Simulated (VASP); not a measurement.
# Hf2SnC (P6_3/mmc) in VASP: single point with LDA

Aim: the single point of Hf2SnC with LDA.

Program: VASP 6.6.1. These are calculated values, not measurements. Logs are shortened: lines on timing, memory, paths and dates and some standing lists are left out, and cuts for length are marked.

### 1 The cell of the first run

Symmetry: P6_3/mmc, No. 194, hexagonal system. Conventional cell: a = 3.282 Å, b = 3.282 Å, c = 14.193 Å, α = 90.00°, β = 90.00°, γ = 120.00°. Hf (site symmetry 3m) has 3 C at 2.25 Å and 3 Sn at 3.01 Å and 3 Hf at 3.07 Å within 3.1 Å. Sn (site symmetry -6m2) has 6 Hf at 3.01 Å and 6 Sn at 3.28 Å and 6 C at 4.02 Å within 4.1 Å. C (site symmetry -3m) has 6 Hf at 2.25 Å within 3.0 Å.

### 2 Single point, LDA

Input file POSCAR:

```
Hf2SnC
1.0
    3.2819680058      0.0000000000      0.0000000000
   -1.6409840029      2.8422676674      0.0000000000
    0.0000000000      0.0000000000     14.1934660401
Hf Sn C
4 2 2
Direct
    0.3333333333      0.6666666667      0.0851946237
    0.6666666667      0.3333333333      0.5851946237
    0.6666666667      0.3333333333      0.9148053763
    0.3333333333      0.6666666667      0.4148053763
    0.3333333333      0.6666666667      0.7500000000
    0.6666666667      0.3333333333      0.2500000000
    0.0000000000      0.0000000000      0.0000000000
    0.0000000000      0.0000000000      0.5000000000
```

Input file INCAR.step1:

```
SYSTEM = Hf2SnC
PREC = Accurate
ENCUT = 520
EDIFF = 1E-6
ISMEAR = 0
SIGMA = 0.1
LREAL = .False.
LASPH = .True.
NELM = 80
ALGO = Normal
ISIF = 2
LWAVE = .False.
LCHARG = .True.
LMAXMIX = 4
GGA = CA
NBANDS = 48
```

Input file KPOINTS.step1:

```
Automatic mesh
0
Gamma
  12 12 4
  0 0 0
```

Input file INCAR.step2:

```
SYSTEM = Hf2SnC
PREC = Accurate
ENCUT = 520
EDIFF = 1E-6
ISMEAR = -5
SIGMA = 0.1
LREAL = .False.
LASPH = .True.
NELM = 80
ALGO = Normal
ISIF = 2
LWAVE = .False.
LCHARG = .False.
LMAXMIX = 4
GGA = CA
LORBIT = 10
NEDOS = 1001
ICHARG = 11
```

Input file KPOINTS.step2:

```
Automatic mesh
0
Gamma
  18 18 6
  0 0 0
```

Potentials or basis: VASP PAW LDA potentials, release 64 (Hf_pv, Sn_d, C).

Launch:

```console
cat potpaw_LDA.64/Hf_pv/POTCAR potpaw_LDA.64/Sn_d/POTCAR potpaw_LDA.64/C/POTCAR > POTCAR
cp INCAR.step1 INCAR
cp KPOINTS.step1 KPOINTS
mpirun -np 1 vasp_std > vasp.out
cp INCAR.step2 INCAR
cp KPOINTS.step2 KPOINTS
mpirun -np 1 vasp_std > vasp.out
```

OUTCAR:

```text
SYSTEM = Hf2SnC
   PREC = Accurate
   ENCUT = 520
   EDIFF = 1E-6
   ISMEAR = -5
   LREAL = .False.
   LASPH = .True.
   NELM = 80
   ISIF = 2
   GGA = CA
   LORBIT = 10
   ICHARG = 11

 ion  position               nearest neighbor table
   1  0.333  0.667  0.085-   7 2.25   7 2.25   7 2.25   6 3.01   6 3.01   6 3.01   3 3.07   3 3.07
                             3 3.07
   2  0.667  0.333  0.585-   8 2.25   8 2.25   8 2.25   5 3.01   5 3.01   5 3.01   4 3.07   4 3.07
                             4 3.07
   3  0.667  0.333  0.915-   7 2.25   7 2.25   7 2.25   5 3.01   5 3.01   5 3.01   1 3.07   1 3.07
                             1 3.07
   4  0.333  0.667  0.415-   8 2.25   8 2.25   8 2.25   6 3.01   6 3.01   6 3.01   2 3.07   2 3.07
                             2 3.07
   5  0.333  0.667  0.750-   2 3.01   3 3.01   2 3.01   3 3.01   2 3.01   3 3.01
   6  0.667  0.333  0.250-   1 3.01   4 3.01   1 3.01   4 3.01   1 3.01   4 3.01
   7  0.000  0.000  0.000-   1 2.25   3 2.25   1 2.25   3 2.25   3 2.25   1 2.25
   8  0.000  0.000  0.500-   2 2.25   4 2.25   4 2.25   2 2.25   2 2.25   4 2.25

  LATTYP: Found a hexagonal cell.
 ALAT       =     3.2819680058
 C/A-ratio  =     4.3246814152

  Lattice vectors:

 A1 = (   3.2819680058,   0.0000000000,   0.0000000000)
 A2 = (  -1.6409840029,   2.8422676674,   0.0000000000)
 A3 = (   0.0000000000,   0.0000000000,  14.1934660401)

Analysis of symmetry for initial positions (statically):
=====================================================================
 Subroutine PRICEL returns:
 Original cell was already a primitive cell.

 Routine SETGRP: Setting up the symmetry group for a
 hexagonal supercell.

 Subroutine GETGRP returns: Found 24 space group operations
 (whereof 12 operations were pure point group operations)
 out of a pool of 24 trial point group operations.

The static configuration has the point symmetry D_3d.
 The point group associated with its full space group is D_6h.

Analysis of symmetry for dynamics (positions and initial velocities):
=====================================================================
 Subroutine PRICEL returns:
 Original cell was already a primitive cell.

 Routine SETGRP: Setting up the symmetry group for a
 hexagonal supercell.

 Subroutine GETGRP returns: Found 24 space group operations
 (whereof 12 operations were pure point group operations)
 out of a pool of 24 trial point group operations.

The dynamic configuration has the point symmetry D_3d.
 The point group associated with its full space group is D_6h.

 Subroutine INISYM returns: Found 24 space group operations
 (whereof 12 operations are pure point group operations),
 and found     1 'primitive' translations

----------------------------------------------------------------------------------------

                                     Primitive cell

  volume of cell :     132.3999

  direct lattice vectors                    reciprocal lattice vectors
     3.281968006  0.000000000  0.000000000     0.304695231  0.175915874  0.000000000
    -1.640984003  2.842267667  0.000000000     0.000000000  0.351831747  0.000000000
     0.000000000  0.000000000 14.193466040     0.000000000  0.000000000  0.070454954

  length of vectors
     3.281968006  3.281968006 14.193466040     0.351831747  0.351831747  0.070454954

  position of ions in fractional coordinates (direct lattice)
     0.333333333  0.666666667  0.085194624
     0.666666667  0.333333333  0.585194624
     0.666666667  0.333333333  0.914805376
     0.333333333  0.666666667  0.414805376
     0.333333333  0.666666667  0.750000000
     0.666666667  0.333333333  0.250000000
     0.000000000  0.000000000  0.000000000
     0.000000000  0.000000000  0.500000000

  ion indices of the primitive-cell ions
   primitive index   ion index
                 1           1
                 2           2
                 3           3
                 4           4
                 5           5
                 6           6
                 7           7
                 8           8

----------------------------------------------------------------------------------------

 KPOINTS: Automatic mesh

Automatic generation of k-mesh.
 Grid dimensions read from file:
 generate k-points for:   18   18    6

 Generating k-lattice:

  Cartesian coordinates                     Fractional coordinates (reciprocal lattice)
     0.016927513  0.009773104  0.000000000     0.055555556  0.000000000  0.000000000
     0.000000000  0.019546208  0.000000000     0.000000000  0.055555556  0.000000000
     0.000000000  0.000000000  0.011742492     0.000000000  0.000000000  0.166666667

  Length of vectors
     0.019546208  0.019546208  0.011742492

  Shift w.r.t. Gamma in fractional coordinates (k-lattice)
     0.000000000  0.000000000  0.000000000

 TETIRR: Found   1977 inequivalent tetrahedra from    11664

 Subroutine IBZKPT returns following result:
 ===========================================

 Found    148 irreducible k-points:

 Following reciprocal coordinates:
            Coordinates               Weight
  0.000000  0.000000  0.000000      1.000000
  0.055556  0.000000  0.000000      6.000000
  0.111111  0.000000  0.000000      6.000000
  0.166667  0.000000  0.000000      6.000000
  0.222222 -0.000000  0.000000      6.000000
  0.277778  0.000000  0.000000      6.000000
[... 16 lines left out ...]
  0.333333  0.111111  0.000000     12.000000
  0.388889  0.111111  0.000000     12.000000
 [... further k-points ...]
   k-points           NKPTS =    148   k-points in BZ     NKDIM =    148   number of bands    NBANDS=     45
   number of dos      NEDOS =   1001   number of ions     NIONS =      8
   total plane-waves  NPLWV =  62208
   dimension x,y,z NGX =    24 NGY =   24 NGZ =  108
   dimension x,y,z NGXF=    48 NGYF=   48 NGZF=  216
   ions per type =               4   2   2
   NGX,Y,Z   is equivalent  to a cutoff of  12.16, 12.16, 12.65 a.u.
   NGXF,Y,Z  is equivalent  to a cutoff of  24.31, 24.31, 25.30 a.u.
 SYSTEM =  Hf2SnC
   PREC   = accura    normal or accurate (medium, high low for compatibility)
   ISTART =      0    job   : 0-new  1-cont  2-samecut
   ICHARG =     11    charge: 1-file 2-atom 10-const
   ISPIN  =      1    spin polarized calculation?
   LNONCOLLINEAR =      F non collinear calculations
   LSORBIT =      F    spin-orbit coupling
   LASPH  =      T    aspherical Exc in radial PAW
   ENCUT  =  520.0 eV  38.22 Ry    6.18 a.u.   6.10  6.10 26.39*2*pi/ulx,y,z
   NELM   =     80;   NELMIN=  2; NELMDL=  0     # of ELM steps
   EDIFF  = 0.1E-05   stopping-criterion for ELM
   LREAL  =      F    real-space projection
   EDIFFG = 0.1E-04   stopping-criterion for IOM
   NSW    =      0    number of steps for IOM
   IBRION =     -1    ionic relax: 0-MD 1-quasi-New 2-CG
   NFREE  =      0    steps in history (QN), initial steepest desc. (CG)
   ISIF   =      2    stress and relaxation
   ISYM   =      2    0-nonsym 1-usesym 2-fastsym
   POTIM  = 0.5000    time-step for ionic-motion
   TEBEG  =    0.0;   TEEND  =   0.0 temperature during run
   PSTRESS=    0.0 pullay stress
   NELECT =      76.0000    total number of electrons
   NUPDOWN=      -1.0000    fix difference up-down
   EMIN   =  10.00;   EMAX   =-10.00  energy-range for DOS
   EFERMI =   0.00;   METHOD = LEGACY
   ISMEAR =    -5;   SIGMA  =   0.10  broadening in eV -4-tet -1-fermi 0-gaus
   EFERMI_NEDOS =   21; number of points for ismear=-14 and -15
   IALGO  =     38    algorithm
   IMIX   =      4    mixing-type and parameters
     AMIX     =   0.40;   BMIX     =  1.00
     AMIX_MAG =   1.60;   BMIX_MAG =  1.00
  volume/ion in A,a.u.               =      16.55       111.68
  Fermi-wavevector in a.u.,A,eV,Ry     =   1.360557  2.571080 25.185956  1.851116
  Thomas-Fermi vector in A             =   2.487209
   LORBIT       =     10    0 simple, 1 ext, 2 COOP (PROOUT), +10 PAW based schemes
   GGA     = CA    functional components
   LHFCALC =     F    Hartree Fock is set to
   AEXX    =    0.0000 exact exchange contribution
   IVDW    =     0    specifies the selected vdW correction
   LEPSILON=     F    determine dielectric tensor
   LRPA    =     F    only Hartree local field effects (RPA)
 non-spin polarized calculation
 Fermi weights with tetrahedron method with Bloechl corrections
  energy-cutoff  :      520.00
  volume of cell :      132.40
 maximum number of plane-waves:      3612

 number of electron      75.9999993 magnetization

 Free energy of the ion-electron system (eV)
  ---------------------------------------------------
  ext. energy  EPLUGINS =         0.00000000
  ---------------------------------------------------
  free energy    TOTEN  =       -78.99275508 eV

  energy without entropy =      -78.99275508  energy(sigma->0) =      -78.99275508

 E-fermi :   7.7404     XC(G=0): -12.0975

 val. band max:        7.7361732714   @ k =   0.3333   0.1667   0.5000
 cond. band min:       7.6439863719   @ k =   0.1667   0.1667   0.5000
 fundamental gap:     -0.0921868994
 Fermi energy:         7.7404394305

 k-point     1 :       0.0000    0.0000    0.0000
  band No.  band energies     occupation
      1     -23.0174      2.00000
      2     -23.0091      2.00000
      3     -22.4382      2.00000
      4     -22.4284      2.00000
      5     -22.3524      2.00000
      6     -22.3524      2.00000
[... 37 lines left out ...]
     44      10.4262      0.00000
     45      11.3104      0.00000
[... 1063 lines left out ...]
      5     -22.5975      2.00000
      6     -22.5966      2.00000
[... 37 lines left out ...]
     44      10.5632      0.00000
     45      10.7041      0.00000

 [... further k-points ...]

------------------------ aborting loop because EDIFF is reached ----------------------------------------

  FORCE on cell =-STRESS in cart. coord.  units (eV):
  Direction    XX          YY          ZZ          XY          YZ          ZX
  --------------------------------------------------------------------------------------
  -------------------------------------------------------------------------------------
  Total       -0.2660156     -0.2660156      0.3798740     -0.0000000      0.0000000      0.0000000
  in kB       -3.2190661     -3.2190661      4.5968714     -0.0000000      0.0000000      0.0000000
  external PRESSURE =      -0.6137536 kB  Pullay stress =       0.0000000 kB

 VOLUME and BASIS-vectors are now :
 -----------------------------------------------------------------------------
  energy-cutoff  :      520.00
  volume of cell :      132.40
      direct lattice vectors                 reciprocal lattice vectors
     3.281968006  0.000000000  0.000000000     0.304695231  0.175915874  0.000000000
    -1.640984003  2.842267667  0.000000000     0.000000000  0.351831747  0.000000000
     0.000000000  0.000000000 14.193466040     0.000000000  0.000000000  0.070454954

 POSITION                                       TOTAL-FORCE (eV/Angst)
 -----------------------------------------------------------------------------------
     -0.00000      1.89485      1.20921        -0.000000      0.000000     -0.047304
      1.64098      0.94742      8.30594         0.000000     -0.000000     -0.047304
      1.64098      0.94742     12.98426         0.000000     -0.000000      0.047304
     -0.00000      1.89485      5.88753        -0.000000      0.000000      0.047304
     -0.00000      1.89485     10.64510         0.000000      0.000000      0.000000
      1.64098      0.94742      3.54837        -0.000000     -0.000000      0.000000
      0.00000      0.00000      0.00000         0.000000      0.000000      0.000000
      0.00000      0.00000      7.09673         0.000000      0.000000      0.000000
 -----------------------------------------------------------------------------------
    total drift:                               -0.000000      0.000000     -0.000000

  FREE ENERGIE OF THE ION-ELECTRON SYSTEM (eV)
  ---------------------------------------------------
  free  energy   TOTEN  =       -78.9927550823 eV

  energy  without entropy=      -78.9927550823  energy(sigma->0) =      -78.99275508

 total charge

# of ion       s       p       d       tot
------------------------------------------
    1        0.319   6.548   1.792   8.659
    2        0.319   6.548   1.792   8.659
    3        0.319   6.548   1.792   8.659
    4        0.319   6.548   1.792   8.659
    5        1.185   1.298  10.000  12.484
    6        1.185   1.298  10.000  12.484
    7        0.865   1.558   0.000   2.423
    8        0.865   1.558   0.000   2.423
--------------------------------------------------
tot          5.377  31.904  27.169  64.449
```

It took 17 min on 1 thread of Intel Xeon Platinum 8259CL at 2.50GHz (Skylake/Cascade Lake), shared host; peak memory 0.73 GiB.

What came out:

```yaml
Valence_electrons_inside_the_program's_atomic_spheres: Hf 8.66; Sn 12.48; C 2.42
```

Levels at points of the mesh, in eV from the Fermi level:
```
           k point  band 34  band 35  band 36  band 37  band 38  band 39  band 40  band 41  band 42  band 43
(0.00, 0.00, 0.00)    -2.57     0.01     0.65     0.82     0.82     0.87     0.87     2.25     2.25     2.69
(0.50, 0.00, 0.00)    -3.06    -2.24    -2.07    -2.06    -2.06     1.38     1.46     2.17     2.50     2.88
(0.00, 0.00, 0.50)    -3.15     0.38     0.38     0.85     0.85     0.85     0.85     2.44     2.44     2.44
(0.50, 0.00, 0.50)    -3.09    -2.15    -2.15    -2.05    -2.05     1.75     1.75     1.92     1.92     3.06
```

Caveat: spin-orbit coupling is left out, which moves the levels of the heavy elements.
